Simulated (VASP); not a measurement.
Wanted: the native input for a VASP 6.6.1 run.

- Task: single point
- Functional: PBE
- Potentials or basis: VASP PAW PBE potentials, release 64 (Cr_pv)
- Cutoff: 520 eV
- k mesh: 10 × 10 × 1
- Occupations: fermi-dirac, width 0.08 eV
- Spin: collinear spin, ferromagnetic start
- Starting moments: [2.0, 2.0, 2.0, 2.0, 2.0, 2.0, 2.0] μB
- Dipole correction: yes
- Further INCAR settings: ALGO = Normal; EDIFF = 1e-07; NBANDS = 55

The structure of Cr lies in POSCAR:

```
Cr
1.0
    4.0283716167      0.0000000000      0.0000000000
   -2.0141858084      3.4886721560      0.0000000000
    0.0000000000      0.0000000000     20.9337000000
Cr
7
Direct
    0.0000000000      0.0000000000      0.3821582549
    0.3333333340      0.6666666660      0.4214388365
    0.6666666670      0.3333333330      0.4607194182
    0.0000000000      0.0000000000      0.4999999998
    0.3333333340      0.6666666660      0.5392805818
    0.6666666670      0.3333333330      0.5785611635
    0.0000000000      0.0000000000      0.6178417451
```

These files were run (other wordings do the same):

INCAR

```
SYSTEM = Cr
ALGO = Normal ; DIPOL = 0.5 0.5 0.500
EDIFF = 1E-7 ; ENCUT = 520
GGA = PE ; IDIPOL = 3
ISIF = 2 ; ISMEAR = -1
ISPIN = 2 ; LASPH = .True.
LCHARG = .True. ; LDIPOL = .True.
LELF = .True. ; LMAXMIX = 4
LORBIT = 11 ; LREAL = .False.
LVACPOTAV = .True. ; LVHAR = .True.
LWAVE = .False. ; MAGMOM = 2 2 2 2 2 2 2
NBANDS = 55 ; NELM = 150
PREC = Accurate ; SIGMA = 0.08
```

KPOINTS

```
k-points
0
Gamma
  10 10 1
  0 0 0
```

Potentials or basis: VASP PAW PBE potentials, release 64 (Cr_pv).

The run is started by

```bash
$ cat potpaw_PBE.64/Cr_pv/POTCAR > POTCAR
$ mpirun -np 1 vasp_std > vasp.out
```

It gave:

```json
{
  "Largest force": "0.656 eV/Å",
  "Net moment": "2.19 μB per cell",
  "Site moments": "Cr +2.47, -1.94, +1.27, -1.48 (each value once) μB",
  "Valence electrons inside the program's atomic spheres": "Cr 10.73, 10.97, 10.99, 11.06 (each value once)"
}
```

Run time: 32 min on 1 thread of Intel(R) Xeon(R) Platinum 8488C (Sapphire Rapids), with other jobs on the host, peak memory 0.65 GiB.
